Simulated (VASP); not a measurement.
# Si24PO46 (a cell with a defect) in VASP: single point with PBEsol

Aim: the single point of Si24PO46 (a cell with a defect) with PBEsol.

All numbers are computed with VASP 6.6.1; they aren't measurements. Logs are shortened: lines on timing, memory, paths and dates and some standing lists are left out, and cuts for length are marked.

## 1. The cell of the first run

The cell holds a defect, 71 atoms: a = 9.902 Å, b = 9.902 Å, c = 10.886 Å, α = 90.00°, β = 90.00°, γ = 120.00°.

## 2. Single point, PBEsol

File INCAR:

```
SYSTEM = Si24PO46
ALGO = Normal
EDIFF = 1E-6
ENCUT = 520
GGA = PS
GGA_COMPAT = .False.
ISIF = 2
ISMEAR = -1
ISYM = 0
LASPH = .True.
LCHARG = .False.
LREAL = Auto
LWAVE = .False.
NBANDS = 230
NELECT = 378.0
NELM = 120
PREC = Accurate
SIGMA = 0.05
```

File KPOINTS:

```
Automatic mesh
0
Gamma
  1 1 1
  0.25 0.25 0.25
```

File POSCAR:

```
Si24PO46
1.0
    9.9016390000      0.0000000000      0.0000000000
   -4.9508190000      8.5750710000      0.0000000000
    0.0000000000      0.0000000000     10.8858800000
Si O P
24 46 1
Direct
    0.2361800000      0.9940680000      0.1678950000
    0.2332860000      0.9964990000      0.6707650000
    0.2430000000      0.4996510000      0.1690400000
    0.2293150000      0.4667630000      0.6518450000
    0.7374330000      0.0073680000      0.1658230000
    0.7362840000      0.0021020000      0.6681320000
    0.7329450000      0.4949860000      0.1617000000
    0.7308540000      0.5032290000      0.6622340000
    0.9994400000      0.2365890000      0.3396900000
    0.9989050000      0.2334950000      0.8363120000
    0.9964370000      0.7307080000      0.3310240000
    0.9913530000      0.7305070000      0.8372690000
    0.5001900000      0.2384310000      0.3320860000
    0.5038230000      0.2370290000      0.8325790000
    0.5065010000      0.7489160000      0.3320380000
    0.4918470000      0.7217800000      0.8217180000
    0.2631150000      0.2574330000      0.0012180000
    0.2527200000      0.2790330000      0.5248240000
    0.2609340000      0.7579050000      0.9987860000
    0.2580750000      0.7521170000      0.4977070000
    0.7722000000      0.2740120000      0.9989500000
    0.7564550000      0.2623240000      0.4990580000
    0.7522620000      0.7580110000      0.0011770000
    0.7765000000      0.7800330000      0.5007570000
    0.2016140000      0.1219730000      0.1045680000
    0.1962910000      0.1251890000      0.6158740000
    0.2084550000      0.6268460000      0.1051580000
    0.2068320000      0.6040440000      0.5870840000
    0.7134650000      0.1435760000      0.1065010000
    0.7043220000      0.1335620000      0.6090610000
    0.6947990000      0.6257720000      0.1080670000
    0.7225520000      0.6541790000      0.6120790000
    0.3573090000      0.0703680000      0.2807370000
    0.3774780000      0.0747520000      0.7683990000
    0.3810140000      0.5864060000      0.2686970000
    0.3700870000      0.5594950000      0.7547000000
    0.8722360000      0.0779630000      0.2702140000
    0.8579640000      0.0714100000      0.7822880000
    0.8556520000      0.5696120000      0.2752280000
    0.8656910000      0.5728310000      0.7693060000
    0.4240240000      0.2844810000      0.9416820000
    0.4257240000      0.8003700000      0.4371680000
    0.4119860000      0.7788880000      0.9246880000
    0.9199530000      0.2980060000      0.4380130000
    0.9346040000      0.2971360000      0.9455960000
    0.9335020000      0.7990250000      0.4382830000
    0.9141800000      0.7863980000      0.9427200000
    0.1180380000      0.2021210000      0.4151060000
    0.1325670000      0.2032170000      0.8936430000
    0.1281330000      0.6987300000      0.3893990000
    0.1198900000      0.6986430000      0.9012870000
    0.6281170000      0.1941560000      0.3899720000
    0.6406580000      0.2125160000      0.8917350000
    0.6506180000      0.7389010000      0.3915920000
    0.6220470000      0.6977000000      0.8932290000
    0.0851010000      0.3698950000      0.2349530000
    0.0673640000      0.3643930000      0.7300990000
    0.0706390000      0.8557660000      0.2198190000
    0.0749510000      0.8711460000      0.7396570000
    0.5778260000      0.3386380000      0.2037840000
    0.5749890000      0.3782420000      0.7347080000
    0.5725580000      0.8808910000      0.2253500000
    0.5734660000      0.8586090000      0.7188710000
    0.2958830000      0.4195880000      0.0635100000
    0.3006410000      0.9222600000      0.0628110000
    0.2761010000      0.9037380000      0.5688530000
    0.8093160000      0.4423160000      0.0520030000
    0.7922910000      0.4261910000      0.5607500000
    0.7834870000      0.9218730000      0.0596610000
    0.8108270000      0.9431820000      0.5626000000
    0.4823460000      0.3951560000      0.4571820000
```

Potentials or basis: VASP PAW PBE potentials, release 64 (Si, O, P).

The run is started by

```bash
$ cat potpaw_PBE.64/Si/POTCAR potpaw_PBE.64/O/POTCAR potpaw_PBE.64/P/POTCAR > POTCAR
$ mpirun -np 1 vasp_std > vasp.out
```

OUTCAR:

```text
SYSTEM = Si24PO46
   EDIFF = 1E-6
   ENCUT = 520
   GGA = PS
   ISIF = 2
   ISMEAR = -1
   ISYM = 0
   LASPH = .True.
   LREAL = Auto
   NELECT = 378.0
   NELM = 120
   PREC = Accurate

 ion  position               nearest neighbor table
   1  0.236  0.994  0.168-  33 1.62  25 1.62  58 1.62  65 1.64  11 3.07  17 3.08  19 3.08  13 3.09

   2  0.233  0.996  0.671-  26 1.61  59 1.62  66 1.63  34 1.63  14 3.09  12 3.11  18 3.14
   3  0.243  0.500  0.169-  56 1.61  35 1.62  27 1.62  64 1.62  19 3.09  17 3.10  15 3.10   9 3.13

   4  0.229  0.467  0.652-  28 1.64  57 1.64  36 1.66  18 2.42  10 3.05
   5  0.737  0.007  0.166-  62 1.62  29 1.62  37 1.62  69 1.63  15 3.03  21 3.08   9 3.09  23 3.11

   6  0.736  0.002  0.668-  30 1.62  63 1.62  70 1.62  38 1.62  24 3.03  10 3.07  22 3.09  16 3.10

   7  0.733  0.495  0.162-  60 1.61  31 1.63  39 1.63  67 1.63  21 2.99  13 3.06  23 3.06  11 3.09
[... 7 lines left out ...]
  11  0.996  0.731  0.331-  50 1.62  58 1.62  46 1.62  39 1.62   1 3.07  24 3.08  20 3.08   7 3.09

  12  0.991  0.731  0.837-  40 1.61  59 1.61  51 1.61  47 1.62  23 3.08   8 3.09  19 3.09   2 3.11

  13  0.500  0.238  0.332-  33 1.65  52 1.66  60 1.66  71 2.14  22 3.03   7 3.06   1 3.09
  14  0.504  0.237  0.833-  61 1.61  34 1.62  41 1.62  53 1.62  21 3.08   8 3.08   2 3.09  17 3.09

  15  0.507  0.749  0.332-  54 1.61  35 1.62  42 1.62  62 1.62   5 3.03  20 3.06   3 3.10  24 3.13

  16  0.492  0.722  0.822-  36 1.62  55 1.62  63 1.63  43 1.63   6 3.10  23 3.11  19 3.14
  17  0.263  0.257  0.001-  41 1.61  25 1.62  64 1.62  49 1.62   1 3.08  10 3.08  14 3.09   3 3.10

  18  0.253  0.279  0.525-  26 1.66  48 1.66  71 2.10   4 2.42   9 3.08   2 3.14
  19  0.261  0.758  0.999-  51 1.61  43 1.62  27 1.62  65 1.63   1 3.08   3 3.09  12 3.09  16 3.14

  20  0.258  0.752  0.498-  28 1.62  66 1.62  42 1.62  50 1.63  15 3.06  11 3.08
  21  0.772  0.274  0.999-  45 1.61  29 1.62  67 1.62  53 1.62   7 2.99  10 3.04   5 3.08  14 3.08

  22  0.756  0.262  0.499-  44 1.62  52 1.62  68 1.62  30 1.63  13 3.03   9 3.08   8 3.08   6 3.09

  23  0.752  0.758  0.001-  47 1.61  55 1.62  69 1.62  31 1.63   7 3.06  12 3.08  16 3.11   5 3.11
[... 48 lines left out ...]
  70  0.811  0.943  0.563-  24 1.62   6 1.62
  71  0.482  0.395  0.457-  18 2.10  13 2.14

IMPORTANT INFORMATION: All symmetrisations will be switched off!
NOSYMM: (Re-)initialisation of all symmetry stuff for point group C_1.

----------------------------------------------------------------------------------------

                                     Primitive cell

  volume of cell :     924.2902

  direct lattice vectors                    reciprocal lattice vectors
     9.901639000  0.000000000  0.000000000     0.100993381  0.058308549  0.000000000
    -4.950819000  8.575071000  0.000000000     0.000000000  0.116617110  0.000000000
     0.000000000  0.000000000 10.885880000     0.000000000  0.000000000  0.091862119

  length of vectors
     9.901639000  9.901638825 10.885880000     0.116617108  0.116617110  0.091862119

  position of ions in fractional coordinates (direct lattice)
     0.236180000  0.994068000  0.167895000
     0.233286000  0.996499000  0.670765000
     0.243000000  0.499651000  0.169040000
     0.229315000  0.466763000  0.651845000
     0.737433000  0.007368000  0.165823000
     0.736284000  0.002102000  0.668132000
[... 63 lines left out ...]
     0.810827000  0.943182000  0.562600000
     0.482346000  0.395156000  0.457182000

  ion indices of the primitive-cell ions
   primitive index   ion index
                 1           1
                 2           2
                 3           3
                 4           4
                 5           5
                 6           6
[... 63 lines left out ...]
                70          70
                71          71

----------------------------------------------------------------------------------------

 KPOINTS: Automatic mesh

Automatic generation of k-mesh.
 Grid dimensions read from file:
 generate k-points for:    1    1    1

 Generating k-lattice:

  Cartesian coordinates                     Fractional coordinates (reciprocal lattice)
     0.100993381  0.058308549  0.000000000     1.000000000 -0.000000000  0.000000000
     0.000000000  0.116617110  0.000000000     0.000000000  1.000000000  0.000000000
     0.000000000  0.000000000  0.091862119     0.000000000  0.000000000  1.000000000

  Length of vectors
     0.116617108  0.116617110  0.091862119

  Shift w.r.t. Gamma in fractional coordinates (k-lattice)
     0.250000000  0.250000000  0.250000000

 Subroutine IBZKPT returns following result:
 ===========================================

 Found      6 irreducible k-points:

 Following reciprocal coordinates:
            Coordinates               Weight
  0.250000  0.250000  0.250000      2.000000
 -0.250000  0.500000  0.250000      2.000000
  0.500000  0.250000  0.250000      2.000000
 -0.250000 -0.250000  0.250000      2.000000
  0.250000  0.500000  0.250000      2.000000
  0.500000 -0.250000  0.250000      2.000000
   k-points           NKPTS =      6   k-points in BZ     NKDIM =      6   number of bands    NBANDS=    230
   number of dos      NEDOS =    301   number of ions     NIONS =     71
   total plane-waves  NPLWV = 537600
   dimension x,y,z NGX =    80 NGY =   80 NGZ =   84
   dimension x,y,z NGXF=   160 NGYF=  160 NGZF=  168
   ions per type =              24  46   1
   NGX,Y,Z   is equivalent  to a cutoff of  13.43, 13.43, 12.83 a.u.
   NGXF,Y,Z  is equivalent  to a cutoff of  26.86, 26.86, 25.66 a.u.
 SYSTEM =  Si24PO46
   PREC   = accura    normal or accurate (medium, high low for compatibility)
   ISTART =      0    job   : 0-new  1-cont  2-samecut
   ICHARG =      2    charge: 1-file 2-atom 10-const
   ISPIN  =      1    spin polarized calculation?
   LNONCOLLINEAR =      F non collinear calculations
   LSORBIT =      F    spin-orbit coupling
   LASPH  =      T    aspherical Exc in radial PAW
   ENCUT  =  520.0 eV  38.22 Ry    6.18 a.u.  18.41 18.41 20.24*2*pi/ulx,y,z
   NELM   =    120;   NELMIN=  2; NELMDL= -5     # of ELM steps
   EDIFF  = 0.1E-05   stopping-criterion for ELM
   LREAL  =      T    real-space projection
   EDIFFG = 0.1E-04   stopping-criterion for IOM
   NSW    =      0    number of steps for IOM
   IBRION =     -1    ionic relax: 0-MD 1-quasi-New 2-CG
   NFREE  =      0    steps in history (QN), initial steepest desc. (CG)
   ISIF   =      2    stress and relaxation
   ISYM   =      0    0-nonsym 1-usesym 2-fastsym
   POTIM  = 0.5000    time-step for ionic-motion
   TEBEG  =    0.0;   TEEND  =   0.0 temperature during run
   PSTRESS=    0.0 pullay stress
   NELECT =     378.0000    total number of electrons
   NUPDOWN=      -1.0000    fix difference up-down
   EMIN   =  10.00;   EMAX   =-10.00  energy-range for DOS
   EFERMI =   0.00;   METHOD = LEGACY
   ISMEAR =    -1;   SIGMA  =   0.05  broadening in eV -4-tet -1-fermi 0-gaus
   EFERMI_NEDOS =   21; number of points for ismear=-14 and -15
   IALGO  =     38    algorithm
   IMIX   =      4    mixing-type and parameters
     AMIX     =   0.40;   BMIX     =  1.00
     AMIX_MAG =   1.60;   BMIX_MAG =  1.00
  volume/ion in A,a.u.               =      13.02        87.85
  Fermi-wavevector in a.u.,A,eV,Ry     =   1.215167  2.296333 20.090783  1.476631
  Thomas-Fermi vector in A             =   2.350563
   LORBIT       =      0    0 simple, 1 ext, 2 COOP (PROOUT), +10 PAW based schemes
   GGA     = PS    functional components
   LHFCALC =     F    Hartree Fock is set to
   AEXX    =    0.0000 exact exchange contribution
   IVDW    =     0    specifies the selected vdW correction
   LEPSILON=     F    determine dielectric tensor
   LRPA    =     F    only Hartree local field effects (RPA)
 non-spin polarized calculation
  energy-cutoff  :      520.00
  volume of cell :      924.29
 maximum number of plane-waves:     24895
 NGX is ok and might be reduce to    80

 number of electron     377.9999980 magnetization

 Free energy of the ion-electron system (eV)
  ---------------------------------------------------
  ext. energy  EPLUGINS =         0.00000000
  ---------------------------------------------------
  free energy    TOTEN  =      -571.87769709 eV

  energy without entropy =     -571.87769709  energy(sigma->0) =     -571.87769709

 E-fermi :   5.3335     XC(G=0):  -9.3876

 val. band max:        4.0976808931   @ k =   0.2500   0.2500   0.2500
 cond. band min:       7.3519718881   @ k =  -0.2500  -0.2500   0.2500
 fundamental gap:      3.2542909950
 Fermi energy:         5.3335380028

 k-point     1 :       0.2500    0.2500    0.2500
  band No.  band energies     occupation
      1     -18.2239      2.00000
      2     -18.0984      2.00000
      3     -18.0509      2.00000
      4     -17.9730      2.00000
      5     -17.8930      2.00000
      6     -17.8077      2.00000
[... 1213 lines left out ...]
    200       9.3351      0.00000
    201       9.4423      0.00000
 [bands above 201 left out]

------------------------ aborting loop because EDIFF is reached ----------------------------------------

  FORCE on cell =-STRESS in cart. coord.  units (eV):
  Direction    XX          YY          ZZ          XY          YZ          ZX
  --------------------------------------------------------------------------------------
  -------------------------------------------------------------------------------------
  Total       18.7817705      9.1160341     14.1324163      2.4109019     -6.3912091     -2.8900494
  in kB       32.5565785     15.8018585     24.4973241      4.1790903    -11.0786095     -5.0096512
  external PRESSURE =      24.2852537 kB  Pullay stress =       0.0000000 kB

 VOLUME and BASIS-vectors are now :
 -----------------------------------------------------------------------------
  energy-cutoff  :      520.00
  volume of cell :      924.29
      direct lattice vectors                 reciprocal lattice vectors
     9.901639000  0.000000000  0.000000000     0.100993381  0.058308549  0.000000000
    -4.950819000  8.575071000  0.000000000     0.000000000  0.116617110  0.000000000
     0.000000000  0.000000000 10.885880000     0.000000000  0.000000000  0.091862119

 POSITION                                       TOTAL-FORCE (eV/Angst)
 -----------------------------------------------------------------------------------
     -2.58288      8.52420      1.82768        -0.013562     -0.003398     -0.005669
     -2.62357      8.54505      7.30187        -0.000076     -0.007925     -0.019461
     -0.06758      4.28454      1.84015        -0.015905     -0.012088     -0.003447
     -0.04026      4.00253      7.09591         0.034557     -0.041583     -0.044505
      7.26532      0.06318      1.80513        -0.007942      0.007695     -0.009824
      7.28001      0.01802      7.27320        -0.019825     -0.003896      0.010713
[... 63 lines left out ...]
      3.35899      8.08785      6.12440         0.002317      0.027063     -0.010367
      2.81967      3.38849      4.97683         0.004616     -0.008838     -0.023463
 -----------------------------------------------------------------------------------
    total drift:                               -0.004826     -0.014827      0.026342

  FREE ENERGIE OF THE ION-ELECTRON SYSTEM (eV)
  ---------------------------------------------------
  free  energy   TOTEN  =      -571.8776970930 eV

  energy  without entropy=     -571.8776970929  energy(sigma->0) =     -571.87769709
```

Wall time 1.5 h (1 thread of Intel Xeon 8259CL, shared host); peak memory 1.5 GiB.

Results:

* Free energy: -571.8777 eV
* Largest force: 0.070 eV/Å

Forces in eV/Å, atoms in the order of the input:
```
Si  -0.014 -0.003 -0.006
Si   0.000 -0.008 -0.019
Si  -0.016 -0.012 -0.003
Si   0.035 -0.042 -0.045
Si  -0.008  0.008 -0.010
Si  -0.020 -0.004  0.011
Si  -0.013  0.006  0.004
Si  -0.008  0.011  0.014
Si   0.001 -0.011 -0.027
Si   0.011 -0.015  0.003
Si   0.007 -0.022 -0.004
Si   0.009 -0.008  0.015
Si  -0.047  0.011  0.040
Si   0.010 -0.019  0.010
Si   0.003 -0.006 -0.008
Si  -0.003 -0.017 -0.007
Si   0.001  0.011 -0.002
Si   0.010  0.062  0.023
Si   0.013  0.013 -0.003
Si  -0.009  0.012  0.013
Si   0.006  0.006 -0.004
Si   0.018  0.009  0.012
Si  -0.004  0.016  0.001
Si   0.018  0.028 -0.002
O   -0.019  0.009  0.014
O   -0.029  0.013  0.008
O   -0.014  0.005  0.012
O   -0.010 -0.005  0.005
O   -0.015  0.005  0.008
O   -0.026  0.022 -0.002
O   -0.021  0.005  0.014
O   -0.014 -0.006  0.014
O    0.016  0.001  0.034
O    0.012 -0.021  0.009
O    0.014 -0.017  0.010
O    0.001 -0.018 -0.003
O    0.013 -0.014  0.010
O    0.001 -0.021  0.020
O    0.007 -0.015  0.010
O   -0.005 -0.028 -0.007
O    0.020  0.006  0.009
O    0.018  0.010  0.021
O    0.012  0.001  0.003
O    0.013  0.014  0.015
O    0.015  0.008  0.010
O    0.018  0.005  0.014
O    0.022  0.003  0.000
O    0.032 -0.013  0.008
O    0.015 -0.013 -0.003
O    0.019 -0.007 -0.003
O    0.008 -0.005 -0.004
O   -0.001 -0.037 -0.019
O    0.014 -0.007 -0.008
O    0.017 -0.007 -0.004
O    0.013 -0.007 -0.001
O   -0.011 -0.004  0.007
O   -0.021  0.003 -0.016
O   -0.016 -0.003 -0.022
O   -0.016  0.003 -0.010
O   -0.024 -0.025 -0.014
O   -0.018  0.009 -0.018
O   -0.030 -0.004 -0.007
O   -0.011 -0.002 -0.014
O   -0.003  0.015 -0.011
O   -0.001  0.021 -0.011
O    0.012  0.008 -0.005
O    0.005  0.034 -0.017
O   -0.014  0.018 -0.016
O   -0.003  0.016 -0.009
O    0.002  0.027 -0.010
P    0.005 -0.009 -0.023
```

Caveat: the cell carries a net charge on a neutralising background, which shifts energy and pressure; the cell is charged against a uniform background, so pressure and absolute levels hang on convention; the PAW data sets were made with another functional, which shifts forces and pressure a little.
